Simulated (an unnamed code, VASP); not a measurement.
# B2Ru3 in VASP and in the unnamed code

```
B Ru
1.0
     4.06223    0.00000    0.00000
    -2.03112    3.51800    0.00000
     0.00000    0.00000    4.18517
B Ru
2 3
Direct
  0.33333 0.66667 0.26061
  0.66667 0.33333 0.26061
  0.33333 0.66667 0.76051
  0.66667 0.33333 0.76051
  0.00000 0.00000 0.26036
```

Alike in both runs: functional PBE; k mesh 5 × 5 × 4; occupations gaussian, width 0.2 eV; no spin polarisation.

The unnamed code relaxed the structure, and its values are those at the end. VASP's run is a single point on that final structure, the one shown.

|  | VASP | unnamed code |
| --- | --- | --- |
| version | VASP 6.6.1 | unnamed code |
| potentials or method | VASP PAW PBE potentials, release 64 (B, Ru_pv) | scalar-relativistic, plane waves, PAW |
| plane-wave cutoff (eV) | 500 | 420 |
| valence electrons in the cell | 48 | 54 |

The unnamed code gave:

```
gap on the k mesh at the Fermi level (eV) : none
pressure (GPa)                            : 0.4
```

Which values does VASP return?

gap on the k mesh at the Fermi level (eV): none; pressure (GPa): 0.6.

A gap of «none» marks a metal or a gap that the smearing closes. The functional is the same, so the differences come from potentials, cutoffs and numerics. VASP's potentials hold 48 valence electrons a cell and the unnamed code's 54, so a difference there can come from the potentials and not from the codes.

The k mesh is coarse, so the values compare programs but aren't converged.

Time and hardware:

- unnamed code: 18 s of wall time on 1 thread of an Intel Xeon Platinum 8259CL (Skylake/Cascade Lake), started by `dft run input.yaml --threads 1 --pin off --max-ram 2560MiB --backend cpu --events-out ev --progress --plain --runs-dir out`.

Each time is that of a single run on a host shared with other jobs, which can slow it. The unnamed code's time covers its whole relaxation, of 6 steps. The unnamed code was a development build.
